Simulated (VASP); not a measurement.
# GaMoS2N (an interface model) in VASP: single point with PBEsol+D3(BJ)

Aim: the single point of GaMoS2N (an interface model) with PBEsol+D3(BJ).

All numbers are computed with VASP 6.6.1; they aren't measurements. Logs are shortened: lines on timing, memory, paths and dates and some standing lists are left out, and cuts for length are marked.

## 1. The cell of the first run

The cell holds layers of an interface, 5 atoms: a = 3.148 Å, b = 3.148 Å, c = 21.320 Å, α = 90.00°, β = 90.00°, γ = 120.00°.

## 2. Single point, PBEsol+D3(BJ)

Contents of INCAR:

```
SYSTEM = GaMoS2N
ALGO = Normal
DIPOL = 0.5 0.5 0.514
EDIFF = 1E-6
ENCUT = 520
GGA = PS
GGA_COMPAT = .False.
IDIPOL = 3
ISIF = 2
ISMEAR = 0
IVDW = 12
LASPH = .True.
LCHARG = .False.
LDIPOL = .True.
LREAL = .False.
LWAVE = .False.
NBANDS = 30
NELM = 120
NELMDL = -8
PREC = Accurate
SIGMA = 0.04
```

Contents of KPOINTS:

```
k-points
0
Gamma
  12 12 1
  0 0 0
```

Contents of POSCAR:

```
GaMoS2N
1.0
    3.1477922019      0.0000000000      0.0000000000
   -1.5738961010      2.7260680127      0.0000000000
    0.0000000000      0.0000000000     21.3200000000
S Mo Ga N
2 1 1 1
Direct
    0.6666666667      0.3333333333      0.3568334308
    0.6666666667      0.3333333333      0.5025506752
    0.3333333333      0.6666666667      0.4296263069
    0.0000000000      0.0000000000      0.6401648345
    0.3333333333      0.6666666667      0.6421193117
```

Potentials or basis: VASP PAW PBE potentials, release 64 (S, Mo_sv, Ga_d, N).

Started as:

```
$ cat potpaw_PBE.64/S/POTCAR potpaw_PBE.64/Mo_sv/POTCAR potpaw_PBE.64/Ga_d/POTCAR potpaw_PBE.64/N/POTCAR > POTCAR
$ mpirun -np 1 vasp_std > vasp.out
```

OUTCAR:

```text
SYSTEM = GaMoS2N
   EDIFF = 1E-6
   ENCUT = 520
   GGA = PS
   ISIF = 2
   ISMEAR = 0
   IVDW = 12
   LASPH = .True.
   LREAL = .False.
   NELM = 120
   NELMDL = -8
   PREC = Accurate
 IVDW          = 12

 ion  position               nearest neighbor table
   1  0.667  0.333  0.357-   3 2.39   3 2.39   3 2.39
   2  0.667  0.333  0.503-   3 2.39   3 2.39   3 2.39
   3  0.333  0.667  0.430-   1 2.39   1 2.39   1 2.39   2 2.39   2 2.39   2 2.39
   4  0.000  0.000  0.640-   5 1.82   5 1.82   5 1.82
   5  0.333  0.667  0.642-   4 1.82   4 1.82   4 1.82

  LATTYP: Found a hexagonal cell.
 ALAT       =     3.1477922019
 C/A-ratio  =     6.7730010854

  Lattice vectors:

 A1 = (   3.1477922019,   0.0000000000,   0.0000000000)
 A2 = (  -1.5738961010,   2.7260680127,   0.0000000000)
 A3 = (   0.0000000000,   0.0000000000,  21.3200000000)

Analysis of symmetry for initial positions (statically):
=====================================================================
 Subroutine PRICEL returns:
 Original cell was already a primitive cell.

 Routine SETGRP: Setting up the symmetry group for a
 hexagonal supercell.

 Subroutine GETGRP returns: Found  6 space group operations
 (whereof  6 operations were pure point group operations)
 out of a pool of 24 trial point group operations.

The static configuration has the point symmetry C_3v.

Analysis of symmetry for dynamics (positions and initial velocities):
=====================================================================
 Subroutine PRICEL returns:
 Original cell was already a primitive cell.

 Routine SETGRP: Setting up the symmetry group for a
 hexagonal supercell.

 Subroutine GETGRP returns: Found  6 space group operations
 (whereof  6 operations were pure point group operations)
 out of a pool of 24 trial point group operations.

The dynamic configuration has the point symmetry C_3v.

 Subroutine INISYM returns: Found  6 space group operations
 (whereof  6 operations are pure point group operations),
 and found     1 'primitive' translations

----------------------------------------------------------------------------------------

                                     Primitive cell

  volume of cell :     182.9490

  direct lattice vectors                    reciprocal lattice vectors
     3.147792202  0.000000000  0.000000000     0.317682978  0.183414353  0.000000000
    -1.573896101  2.726068013  0.000000000     0.000000000  0.366828705  0.000000000
     0.000000000  0.000000000 21.320000000     0.000000000  0.000000000  0.046904315

  length of vectors
     3.147792202  3.147792202 21.320000000     0.366828705  0.366828705  0.046904315

  position of ions in fractional coordinates (direct lattice)
     0.666666667  0.333333333  0.356833431
     0.666666667  0.333333333  0.502550675
     0.333333333  0.666666667  0.429626307
     0.000000000  0.000000000  0.640164834
     0.333333333  0.666666667  0.642119312

  ion indices of the primitive-cell ions
   primitive index   ion index
                 1           1
                 2           2
                 3           3
                 4           4
                 5           5

----------------------------------------------------------------------------------------

 KPOINTS: k-points

Automatic generation of k-mesh.
 Grid dimensions read from file:
 generate k-points for:   12   12    1

 Generating k-lattice:

  Cartesian coordinates                     Fractional coordinates (reciprocal lattice)
     0.026473581  0.015284529  0.000000000     0.083333333  0.000000000  0.000000000
     0.000000000  0.030569059  0.000000000     0.000000000  0.083333333  0.000000000
     0.000000000  0.000000000  0.046904315     0.000000000  0.000000000  1.000000000

  Length of vectors
     0.030569059  0.030569059  0.046904315

  Shift w.r.t. Gamma in fractional coordinates (k-lattice)
     0.000000000  0.000000000  0.000000000

 Subroutine IBZKPT returns following result:
 ===========================================

 Found     19 irreducible k-points:

 Following reciprocal coordinates:
            Coordinates               Weight
  0.000000  0.000000  0.000000      1.000000
  0.083333 -0.000000  0.000000      6.000000
  0.166667  0.000000  0.000000      6.000000
  0.250000  0.000000  0.000000      6.000000
  0.333333  0.000000  0.000000      6.000000
  0.416667  0.000000  0.000000      6.000000
[... 11 lines left out ...]
  0.333333  0.250000  0.000000     12.000000
  0.333333  0.333333  0.000000      2.000000
   k-points           NKPTS =     19   k-points in BZ     NKDIM =     19   number of bands    NBANDS=     30
   number of dos      NEDOS =    301   number of ions     NIONS =      5
   total plane-waves  NPLWV =  92160
   dimension x,y,z NGX =    24 NGY =   24 NGZ =  160
   dimension x,y,z NGXF=    48 NGYF=   48 NGZF=  320
   ions per type =               2   1   1   1
   NGX,Y,Z   is equivalent  to a cutoff of  12.68, 12.68, 12.48 a.u.
   NGXF,Y,Z  is equivalent  to a cutoff of  25.35, 25.35, 24.95 a.u.
 SYSTEM =  GaMoS2N
   PREC   = accura    normal or accurate (medium, high low for compatibility)
   ISTART =      0    job   : 0-new  1-cont  2-samecut
   ICHARG =      2    charge: 1-file 2-atom 10-const
   ISPIN  =      1    spin polarized calculation?
   LNONCOLLINEAR =      F non collinear calculations
   LSORBIT =      F    spin-orbit coupling
   LASPH  =      T    aspherical Exc in radial PAW
   ENCUT  =  520.0 eV  38.22 Ry    6.18 a.u.   5.85  5.85 39.64*2*pi/ulx,y,z
   NELM   =    120;   NELMIN=  2; NELMDL= -8     # of ELM steps
   EDIFF  = 0.1E-05   stopping-criterion for ELM
   LREAL  =      F    real-space projection
   EDIFFG = 0.1E-04   stopping-criterion for IOM
   NSW    =      0    number of steps for IOM
   IBRION =     -1    ionic relax: 0-MD 1-quasi-New 2-CG
   NFREE  =      0    steps in history (QN), initial steepest desc. (CG)
   ISIF   =      2    stress and relaxation
   ISYM   =      2    0-nonsym 1-usesym 2-fastsym
   POTIM  = 0.5000    time-step for ionic-motion
   TEBEG  =    0.0;   TEEND  =   0.0 temperature during run
   PSTRESS=    0.0 pullay stress
   NELECT =      44.0000    total number of electrons
   NUPDOWN=      -1.0000    fix difference up-down
   EMIN   =  10.00;   EMAX   =-10.00  energy-range for DOS
   EFERMI =   0.00;   METHOD = LEGACY
   ISMEAR =     0;   SIGMA  =   0.04  broadening in eV -4-tet -1-fermi 0-gaus
   EFERMI_NEDOS =   21; number of points for ismear=-14 and -15
   IALGO  =     38    algorithm
   IMIX   =      4    mixing-type and parameters
     AMIX     =   0.40;   BMIX     =  1.00
     AMIX_MAG =   1.60;   BMIX_MAG =  1.00
  volume/ion in A,a.u.               =      36.59       246.92
  Fermi-wavevector in a.u.,A,eV,Ry     =   1.018081  1.923894 14.102293  1.036489
  Thomas-Fermi vector in A             =   2.151519
   LORBIT       =      0    0 simple, 1 ext, 2 COOP (PROOUT), +10 PAW based schemes
   GGA     = PS    functional components
   LHFCALC =     F    Hartree Fock is set to
   AEXX    =    0.0000 exact exchange contribution
   IVDW    =    12    specifies the selected vdW correction
   LEPSILON=     F    determine dielectric tensor
   LRPA    =     F    only Hartree local field effects (RPA)
 non-spin polarized calculation
 Gauss-broadening in eV      SIGMA  =   0.04
  energy-cutoff  :      520.00
  volume of cell :      182.95
 maximum number of plane-waves:      4956
 NGX is ok and might be reduce to    24
   NGX = 11   NGY = 11   NGZ = 79

 dipolmoment           0.000000      0.000000      0.000280 electrons x Angstroem

 number of electron      44.0000006 magnetization

 dipolmoment           0.000000      0.000000     -0.004783 electrons x Angstroem

 Free energy of the ion-electron system (eV)
  ---------------------------------------------------
  ext. energy  EPLUGINS =         0.00000000
  ---------------------------------------------------
  free energy    TOTEN  =       -35.70453558 eV

  energy without entropy =      -35.70453558  energy(sigma->0) =      -35.70453558

 E-fermi :  -0.3571     XC(G=0):  -5.2217

 val. band max:       -0.6055647157   @ k =   0.3333   0.3333   0.0000
 cond. band min:       0.8586241044   @ k =   0.3333   0.3333   0.0000
 fundamental gap:      1.4641888200
 Fermi energy:        -0.3571307069

 k-point     1 :       0.0000    0.0000    0.0000
  band No.  band energies     occupation
      1     -61.6109      2.00000
      2     -35.8188      2.00000
      3     -35.5666      2.00000
      4     -35.5666      2.00000
      5     -16.0993      2.00000
      6     -15.1552      2.00000
[... 22 lines left out ...]
     29       4.7690      0.00000
     30       5.4183      0.00000

 k-point     2 :       0.0833   -0.0000    0.0000
  band No.  band energies     occupation
      1     -61.6080      2.00000
      2     -35.8131      2.00000
      3     -35.5959      2.00000
      4     -35.5732      2.00000
      5     -16.0366      2.00000
      6     -15.0474      2.00000
[... 22 lines left out ...]
     29       4.9381      0.00000
     30       5.8509      0.00000

 k-point     3 :       0.1667    0.0000    0.0000
  band No.  band energies     occupation
      1     -61.5999      2.00000
      2     -35.7972      2.00000
      3     -35.6753      2.00000
      4     -35.5912      2.00000
      5     -15.8684      2.00000
      6     -14.7405      2.00000
[... 22 lines left out ...]
     29       5.3522      0.00000
     30       6.2076      0.00000

 k-point     4 :       0.2500    0.0000    0.0000
  band No.  band energies     occupation
      1     -61.5888      2.00000
      2     -35.7822      2.00000
      3     -35.7755      2.00000
      4     -35.6158      2.00000
      5     -15.6529      2.00000
      6     -14.2848      2.00000
[... 451 lines left out ...]
     29       7.1625      0.00000
     30       7.4427      0.00000

 k-point    18 :       0.3333    0.2500    0.0000
  band No.  band energies     occupation
      1     -61.5626      2.00000
      2     -35.9183      2.00000
      3     -35.7878      2.00000
      4     -35.7240      2.00000
      5     -15.2356      2.00000
      6     -13.7697      2.00000
[... 22 lines left out ...]
     29       7.1761      0.00000
     30       7.4887      0.00000

 k-point    19 :       0.3333    0.3333    0.0000
  band No.  band energies     occupation
      1     -61.5611      2.00000
      2     -35.8868      2.00000
      3     -35.8371      2.00000
      4     -35.7210      2.00000
      5     -15.2130      2.00000
      6     -13.7699      2.00000
[... 22 lines left out ...]
     29       6.7081      0.00000
     30       7.7664      0.00000

------------------------ aborting loop because EDIFF is reached ----------------------------------------

 vacuum level on the upper side and lower side of the slab       (xc-potential included)        -0.062         0.037

 Edisp (eV)   -1.16675

 E8    (eV) :    -0.7566

  FORCE on cell =-STRESS in cart. coord.  units (eV):
  Direction    XX          YY          ZZ          XY          YZ          ZX
  --------------------------------------------------------------------------------------
  -------------------------------------------------------------------------------------
  Total      -0.03153    -0.03153    -0.03741     0.00000     0.00000    -0.00000
  in kB      -0.27613    -0.27613    -0.32764     0.00000     0.00000    -0.00000
  external pressure =       -0.29 kB  Pullay stress =        0.00 kB

 VOLUME and BASIS-vectors are now :
 -----------------------------------------------------------------------------
  energy-cutoff  :      520.00
  volume of cell :      182.95
      direct lattice vectors                 reciprocal lattice vectors
     3.147792202  0.000000000  0.000000000     0.317682978  0.183414353  0.000000000
    -1.573896101  2.726068013  0.000000000     0.000000000  0.366828705  0.000000000
     0.000000000  0.000000000 21.320000000     0.000000000  0.000000000  0.046904315

 POSITION                                       TOTAL-FORCE (eV/Angst)
 -----------------------------------------------------------------------------------
      1.57390      0.90869      7.60769        -0.000000      0.000000     -0.000465
      1.57390      0.90869     10.71438        -0.000000      0.000000     -0.000560
     -0.00000      1.81738      9.15963        -0.000000     -0.000000     -0.001680
      0.00000      0.00000     13.64831        -0.000000      0.000000      0.006744
     -0.00000      1.81738     13.68998         0.000000      0.000000     -0.004038
 -----------------------------------------------------------------------------------
    total drift:                                0.000006     -0.000001     -0.000413

  FREE ENERGIE OF THE ION-ELECTRON SYSTEM (eV)
  ---------------------------------------------------
  free  energy   TOTEN  =       -36.8712864201 eV

  energy  without entropy=      -36.8712864201  energy(sigma->0) =      -36.87128642

 vacuum level on the upper side and lower side of the slab         4.932         5.033
```

It took 2.1 min on 1 thread of Intel Xeon Platinum 8375C at 2.90GHz (Ice Lake), shared host; peak memory 0.37 GiB.

Results:

```yaml
Free_energy: -36.8713 eV
Largest_force: 0.007 eV/Å
Band_gap_on_the_k_mesh: 1.46 eV
Dispersion_energy_per_atom: -0.233 eV
```

Forces on the atoms (eV/Å):
```
S    0.000  0.000  0.000
S    0.000  0.000 -0.001
Mo   0.000  0.000 -0.002
Ga   0.000  0.000  0.007
N    0.000  0.000 -0.004
```

Caveat: the PAW data sets were made with another functional, which shifts forces and pressure a little.
